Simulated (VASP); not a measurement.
# SiGe in VASP: notebook

The runs below take SiGe through single point, with LDA.

Everything below comes from runs of VASP 6.6.1. Logs are shortened: lines on timing, memory, paths and dates and some standing lists are left out, and cuts for length are marked.

### 1 The cell of the first run

The cell holds a slab with vacuum, 2 atoms: a = 3.831 Å, b = 3.831 Å, c = 28.000 Å, α = 90.00°, β = 90.00°, γ = 120.00°.

### 2 Single point, LDA

INCAR

```
SYSTEM = SiGe
ALGO     = Normal         ! electronic algorithm
DIPOL    = 0.5 0.5 0.500
EDIFF    = 1E-6           ! SCF threshold, eV
ENCUT    = 410            ! plane-wave cutoff, eV
GGA_COMPAT= .FALSE.      
IDIPOL   = 3            
ISIF     = 2              ! what is computed and relaxed
ISMEAR   = 0              ! smearing method
LASPH    = .TRUE.         ! aspherical terms in the spheres
LCHARG   = .FALSE.        ! write CHGCAR
LDIPOL   = .TRUE.       
LREAL    = .FALSE.        ! projectors in reciprocal space
LWAVE    = .FALSE.        ! write WAVECAR
NBANDS   = 16             ! bands
NELM     = 120            ! most SCF steps
NELMDL   = -8           
PREC     = Accurate       ! precision mode
SIGMA    = 0.1            ! smearing width, eV
```

KPOINTS

```
k-points
0
G
  12 12 1
  0 0 0
```

POSCAR

```
SiGe
1.0
    3.8310000000      0.0000000000      0.0000000000
   -1.9155000000      3.3177433219      0.0000000000
    0.0000000000      0.0000000000     28.0000000000
Si Ge
1 1
Direct
    0.3333333333      0.6666666667      0.5051071429
    0.6666666667      0.3333333333      0.4948928571
```

Potentials or basis: VASP PAW LDA potentials, release 64 (Si, Ge_d).

The run is started by

```
cat potpaw_LDA.64/Si/POTCAR potpaw_LDA.64/Ge_d/POTCAR > POTCAR
mpirun -np 1 vasp_std > vasp.out
```

OUTCAR:

```text
SYSTEM = SiGe
   EDIFF = 1E-6
   ENCUT = 410
   ISIF = 2
   ISMEAR = 0
   LASPH = .TRUE.
   LREAL = .FALSE.
   NELM = 120
   NELMDL = -8
   PREC = Accurate

 ion  position               nearest neighbor table
   1  0.333  0.667  0.505-   2 2.23   2 2.23   2 2.23
   2  0.667  0.333  0.495-   1 2.23   1 2.23   1 2.23

  LATTYP: Found a hexagonal cell.
 ALAT       =     3.8310000000
 C/A-ratio  =     7.3087966588

  Lattice vectors:

 A1 = (   3.8310000000,   0.0000000000,   0.0000000000)
 A2 = (  -1.9155000000,   3.3177433219,   0.0000000000)
 A3 = (   0.0000000000,   0.0000000000,  28.0000000000)

Analysis of symmetry for initial positions (statically):
=====================================================================
 Subroutine PRICEL returns:
 Original cell was already a primitive cell.

 Routine SETGRP: Setting up the symmetry group for a
 hexagonal supercell.

 Subroutine GETGRP returns: Found  6 space group operations
 (whereof  6 operations were pure point group operations)
 out of a pool of 24 trial point group operations.

The static configuration has the point symmetry C_3v.

Analysis of symmetry for dynamics (positions and initial velocities):
=====================================================================
 Subroutine PRICEL returns:
 Original cell was already a primitive cell.

 Routine SETGRP: Setting up the symmetry group for a
 hexagonal supercell.

 Subroutine GETGRP returns: Found  6 space group operations
 (whereof  6 operations were pure point group operations)
 out of a pool of 24 trial point group operations.

The dynamic configuration has the point symmetry C_3v.

 Subroutine INISYM returns: Found  6 space group operations
 (whereof  6 operations are pure point group operations),
 and found     1 'primitive' translations

----------------------------------------------------------------------------------------

                                     Primitive cell

  volume of cell :     355.8877

  direct lattice vectors                    reciprocal lattice vectors
     3.831000000  0.000000000  0.000000000     0.261028452  0.150704847  0.000000000
    -1.915500000  3.317743322  0.000000000     0.000000000  0.301409694  0.000000000
     0.000000000  0.000000000 28.000000000     0.000000000  0.000000000  0.035714286

  length of vectors
     3.831000000  3.831000000 28.000000000     0.301409694  0.301409694  0.035714286

  position of ions in fractional coordinates (direct lattice)
     0.333333333  0.666666667  0.505107143
     0.666666667  0.333333333  0.494892857

  ion indices of the primitive-cell ions
   primitive index   ion index
                 1           1
                 2           2

----------------------------------------------------------------------------------------

 KPOINTS: k-points

Automatic generation of k-mesh.
 Grid dimensions read from file:
 generate k-points for:   12   12    1

 Generating k-lattice:

  Cartesian coordinates                     Fractional coordinates (reciprocal lattice)
     0.021752371  0.012558737  0.000000000     0.083333333 -0.000000000  0.000000000
     0.000000000  0.025117475  0.000000000     0.000000000  0.083333333  0.000000000
     0.000000000  0.000000000  0.035714286     0.000000000  0.000000000  1.000000000

  Length of vectors
     0.025117475  0.025117475  0.035714286

  Shift w.r.t. Gamma in fractional coordinates (k-lattice)
     0.000000000  0.000000000  0.000000000

 Subroutine IBZKPT returns following result:
 ===========================================

 Found     19 irreducible k-points:

 Following reciprocal coordinates:
            Coordinates               Weight
  0.000000  0.000000  0.000000      1.000000
  0.083333  0.000000  0.000000      6.000000
  0.166667  0.000000  0.000000      6.000000
  0.250000  0.000000  0.000000      6.000000
  0.333333  0.000000  0.000000      6.000000
  0.416667  0.000000  0.000000      6.000000
[... 11 lines left out ...]
  0.333333  0.250000  0.000000     12.000000
  0.333333  0.333333  0.000000      2.000000
   k-points           NKPTS =     19   k-points in BZ     NKDIM =     19   number of bands    NBANDS=     16
   number of dos      NEDOS =    301   number of ions     NIONS =      2
   total plane-waves  NPLWV = 150528
   dimension x,y,z NGX =    28 NGY =   28 NGZ =  192
   dimension x,y,z NGXF=    56 NGYF=   56 NGZF=  384
   ions per type =               1   1
   NGX,Y,Z   is equivalent  to a cutoff of  12.15, 12.15, 11.40 a.u.
   NGXF,Y,Z  is equivalent  to a cutoff of  24.30, 24.30, 22.80 a.u.
 SYSTEM =  SiGe
   PREC   = accura    normal or accurate (medium, high low for compatibility)
   ISTART =      0    job   : 0-new  1-cont  2-samecut
   ICHARG =      2    charge: 1-file 2-atom 10-const
   ISPIN  =      1    spin polarized calculation?
   LNONCOLLINEAR =      F non collinear calculations
   LSORBIT =      F    spin-orbit coupling
   LASPH  =      T    aspherical Exc in radial PAW
   ENCUT  =  410.0 eV  30.13 Ry    5.49 a.u.   6.33  6.33 46.23*2*pi/ulx,y,z
   NELM   =    120;   NELMIN=  2; NELMDL= -8     # of ELM steps
   EDIFF  = 0.1E-05   stopping-criterion for ELM
   LREAL  =      F    real-space projection
   EDIFFG = 0.1E-04   stopping-criterion for IOM
   NSW    =      0    number of steps for IOM
   IBRION =     -1    ionic relax: 0-MD 1-quasi-New 2-CG
   NFREE  =      0    steps in history (QN), initial steepest desc. (CG)
   ISIF   =      2    stress and relaxation
   ISYM   =      2    0-nonsym 1-usesym 2-fastsym
   POTIM  = 0.5000    time-step for ionic-motion
   TEBEG  =    0.0;   TEEND  =   0.0 temperature during run
   PSTRESS=    0.0 pullay stress
   NELECT =      18.0000    total number of electrons
   NUPDOWN=      -1.0000    fix difference up-down
   EMIN   =  10.00;   EMAX   =-10.00  energy-range for DOS
   EFERMI =   0.00;   METHOD = LEGACY
   ISMEAR =     0;   SIGMA  =   0.10  broadening in eV -4-tet -1-fermi 0-gaus
   EFERMI_NEDOS =   21; number of points for ismear=-14 and -15
   IALGO  =     38    algorithm
   IMIX   =      4    mixing-type and parameters
     AMIX     =   0.40;   BMIX     =  1.00
     AMIX_MAG =   1.60;   BMIX_MAG =  1.00
  volume/ion in A,a.u.               =     177.94      1200.82
  Fermi-wavevector in a.u.,A,eV,Ry     =   0.605426  1.144090  4.987095  0.366541
  Thomas-Fermi vector in A             =   1.659146
   LORBIT       =      0    0 simple, 1 ext, 2 COOP (PROOUT), +10 PAW based schemes
   GGA     = CA    functional components
   LHFCALC =     F    Hartree Fock is set to
   AEXX    =    0.0000 exact exchange contribution
   IVDW    =     0    specifies the selected vdW correction
   LEPSILON=     F    determine dielectric tensor
   LRPA    =     F    only Hartree local field effects (RPA)
 non-spin polarized calculation
 Gauss-broadening in eV      SIGMA  =   0.10
  energy-cutoff  :      410.00
  volume of cell :      355.89
 maximum number of plane-waves:      6741
 NGX is ok and might be reduce to    28
   NGX = 13   NGY = 13   NGZ = 93

 dipolmoment           0.000000      0.000000     -0.000124 electrons x Angstroem

 number of electron      18.0000001 magnetization

 dipolmoment           0.000000      0.000000      0.000532 electrons x Angstroem

 Free energy of the ion-electron system (eV)
  ---------------------------------------------------
  ext. energy  EPLUGINS =         0.00000000
  ---------------------------------------------------
  free energy    TOTEN  =        -9.67224625 eV

  energy without entropy =       -9.67080987  energy(sigma->0) =       -9.67152806

 E-fermi :  -3.4752     XC(G=0):  -1.6603

 val. band max:       -3.5046890249   @ k =   0.3333   0.3333   0.0000
 cond. band min:      -3.4456423544   @ k =   0.3333   0.3333   0.0000
 fundamental gap:      0.0590466705
 Fermi energy:        -3.4751656898

 k-point     1 :       0.0000    0.0000    0.0000
  band No.  band energies     occupation
      1     -28.3194      2.00000
      2     -28.3140      2.00000
      3     -28.3140      2.00000
      4     -28.2741      2.00000
      5     -28.2741      2.00000
      6     -15.6296      2.00000
[... 8 lines left out ...]
     15       1.2124      0.00000
     16       1.6300      0.00000

 k-point     2 :       0.0833    0.0000    0.0000
  band No.  band energies     occupation
      1     -28.3190      2.00000
      2     -28.3139      2.00000
      3     -28.3132      2.00000
      4     -28.2745      2.00000
      5     -28.2742      2.00000
      6     -15.5460      2.00000
[... 8 lines left out ...]
     15       1.3050      0.00000
     16       1.7232      0.00000

 k-point     3 :       0.1667    0.0000    0.0000
  band No.  band energies     occupation
      1     -28.3186      2.00000
      2     -28.3131      2.00000
      3     -28.3108      2.00000
      4     -28.2753      2.00000
      5     -28.2742      2.00000
      6     -15.2971      2.00000
[... 8 lines left out ...]
     15       1.4858      0.00000
     16       1.6541      0.00000

 k-point     4 :       0.2500    0.0000    0.0000
  band No.  band energies     occupation
      1     -28.3191      2.00000
      2     -28.3108      2.00000
      3     -28.3077      2.00000
      4     -28.2763      2.00000
      5     -28.2742      2.00000
      6     -14.8898      2.00000
[... 8 lines left out ...]
     15       2.1602      0.00000
     16       2.2466      0.00000
[... 229 lines left out ...]
 k-point    17 :       0.2500    0.2500    0.0000
  band No.  band energies     occupation
      1     -28.3153      2.00000
      2     -28.3095      2.00000
      3     -28.3032      2.00000
      4     -28.2774      2.00000
      5     -28.2750      2.00000
      6     -13.5357      2.00000
[... 8 lines left out ...]
     15       3.5542      0.00000
     16       3.7771      0.00000

 k-point    18 :       0.3333    0.2500    0.0000
  band No.  band energies     occupation
      1     -28.3144      2.00000
      2     -28.3077      2.00000
      3     -28.3040      2.00000
      4     -28.2773      2.00000
      5     -28.2755      2.00000
      6     -12.9803      2.00000
[... 8 lines left out ...]
     15       4.2057      0.00000
     16       4.4673      0.00000

 k-point    19 :       0.3333    0.3333    0.0000
  band No.  band energies     occupation
      1     -28.3126      2.00000
      2     -28.3077      2.00000
      3     -28.3051      2.00000
      4     -28.2768      2.00000
      5     -28.2763      2.00000
      6     -12.6747      2.00000
[... 8 lines left out ...]
     15       3.8955      0.00000
     16       4.2189      0.00000

------------------------ aborting loop because EDIFF is reached ----------------------------------------

 vacuum level on the upper side and lower side of the slab       (xc-potential included)        -0.005        -0.013

  FORCE on cell =-STRESS in cart. coord.  units (eV):
  Direction    XX          YY          ZZ          XY          YZ          ZX
  --------------------------------------------------------------------------------------
  -------------------------------------------------------------------------------------
  Total        1.7830068      1.7830068      0.0438917      0.0000000      0.0000000      0.0000000
  in kB        8.0269508      8.0269508      0.1975968      0.0000000      0.0000000      0.0000000
  external PRESSURE =       5.4171662 kB  Pullay stress =       0.0000000 kB

 VOLUME and BASIS-vectors are now :
 -----------------------------------------------------------------------------
  energy-cutoff  :      410.00
  volume of cell :      355.89
      direct lattice vectors                 reciprocal lattice vectors
     3.831000000  0.000000000  0.000000000     0.261028452  0.150704847  0.000000000
    -1.915500000  3.317743322  0.000000000     0.000000000  0.301409694  0.000000000
     0.000000000  0.000000000 28.000000000     0.000000000  0.000000000  0.035714286

 POSITION                                       TOTAL-FORCE (eV/Angst)
 -----------------------------------------------------------------------------------
     -0.00000      2.21183     14.14300         0.000000     -0.000000      0.349511
      1.91550      1.10591     13.85700        -0.000000      0.000000     -0.349511
 -----------------------------------------------------------------------------------
    total drift:                                0.000000     -0.000000      0.000289

  FREE ENERGIE OF THE ION-ELECTRON SYSTEM (eV)
  ---------------------------------------------------
  free  energy   TOTEN  =        -9.6722462454 eV

  energy  without entropy=       -9.6708098690  energy(sigma->0) =       -9.67152806

 vacuum level on the upper side and lower side of the slab         1.195         1.188
```

Wall time 3.5 min (1 thread of Intel Xeon 8481C, shared host); peak memory 0.33 GiB.

What came out:

* Free energy: -9.6722 eV
* Largest force: 0.350 eV/Å
* Band gap on the k mesh: 0.06 eV

Forces on the atoms (eV/Å):
```
Si   0.000  0.000  0.350
Ge   0.000  0.000 -0.350
```

Caveat: semilocal functionals underestimate gaps, and a narrow one can read as zero.

### 3 Single point, LDA

This run uses another cell than the first one.

INCAR

```
PREC = Accurate ; ENCUT = 410
EDIFF = 1E-6 ; ISMEAR = 0
SIGMA = 0.1 ; LREAL = False
LASPH = True ; NELM = 120
ALGO = Normal ; ISIF = 2
LWAVE = False ; LCHARG = False
LDIPOL = True ; IDIPOL = 3
DIPOL = 0.5 0.5 0.500 ; NBANDS = 16
GGA_COMPAT = False ; NELMDL = -8
```

KPOINTS

```
Automatic mesh
0
Gamma
  12 12 1
```

POSCAR

```
SiGe
1.0
    3.9800000000      0.0000000000      0.0000000000
   -1.9900000000      3.4467811071      0.0000000000
    0.0000000000      0.0000000000     28.0000000000
Si Ge
1 1
Direct
    0.3333333333      0.6666666667      0.5127500000
    0.6666666667      0.3333333333      0.4872500000
```

Potentials or basis: VASP PAW LDA potentials, release 64 (Si, Ge_d).

The run is started by

```
cat potpaw_LDA.64/Si/POTCAR potpaw_LDA.64/Ge_d/POTCAR > POTCAR
mpirun -np 1 vasp_std > vasp.out
```

It took 3.4 min on 1 thread of Intel Xeon (Emerald Rapids), shared host; peak memory 0.34 GiB.

It converged, with:

- Free energy: -9.6354 eV
- Largest force: 0.731 eV/Å
- Band gap on the k mesh: 0.03 eV

Forces in eV/Å, atoms in the order of the input:
```
Si   0.000  0.000 -0.731
Ge   0.000  0.000  0.731
```

Levels at points of the mesh, in eV from the valence-band top:
```tsv
k point	band 7	band 8	band 9	band 10	band 11	band 12
(0.00, 0.00, 0.00)	-3.29	-0.44	-0.44	1.20	2.20	3.65
(0.50, 0.00, 0.00)	-6.83	-1.89	-1.08	0.63	1.64	5.31
```

Caveat: semilocal functionals underestimate gaps, and a narrow one can read as zero.
